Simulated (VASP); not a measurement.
Runs of VASP 6.6.1 on YAl2N3. The structure is that of space group P6/mmm (No. 191), or close to it. The cells are those of the table. The cell was generated, and may not be a known phase.

| task | cell | k mesh | gap on the mesh (eV) | pressure (GPa) | relaxed volume (Å³/atom) |
| --- | --- | --- | --- | --- | --- |
| single point | a = 5.284, b = 5.284, c = 2.714 Å, angles 90.0, 90.0, 120.0°, 6 atoms | 3 × 3 × 3 | none | -0.1 | - |
| single point | a = 5.299, b = 5.299, c = 2.701 Å, angles 90.0, 90.0, 120.0°, 6 atoms | 3 × 3 × 4 | none | -0.6 | - |
| relaxation of cell and atoms | relaxed from a = 5.460, b = 5.460, c = 3.104 Å, angles 90.0, 90.0, 120.0°, 6 atoms | 3 × 3 × 4 | none | -0.3 | 10.92 |
| relaxation of cell and atoms | relaxed from a = 4.645, b = 4.645, c = 4.499 Å, angles 90.0, 90.0, 120.0°, 6 atoms | 3 × 3 × 3 | none | -0.4 | (a) |

Alike in all rows: level PBE; potentials or basis VASP PAW PBE potentials, release 64 (Y_sv, Al, N); no spin polarisation; cutoff (eV) 600; smearing gaussian 0.15 eV.

**Question.** Estimate the missing entries.

**Answer.** (a) 10.97.

Caveats: all runs use coarse meshes; the volume moved by over 15 % at a fixed basis, so the end points are rough (at least some runs).

A k mesh can miss the band edges, and the runs leave out spin-orbit coupling on Y.

A gap of «none» marks levels without a gap at the run's occupations.

Wall-clock times with 6 atoms in the input: PBE single point (2 runs), 22 to 26 s each; PBE cell relaxation (2 runs), 3.2 to 4.7 min each. They ran on one MPI rank of Intel Xeon 8481C. Launch command: `mpirun -np 1 vasp_std > vasp.out`. This isn't a like-for-like benchmark. The hosts were shared with other jobs.
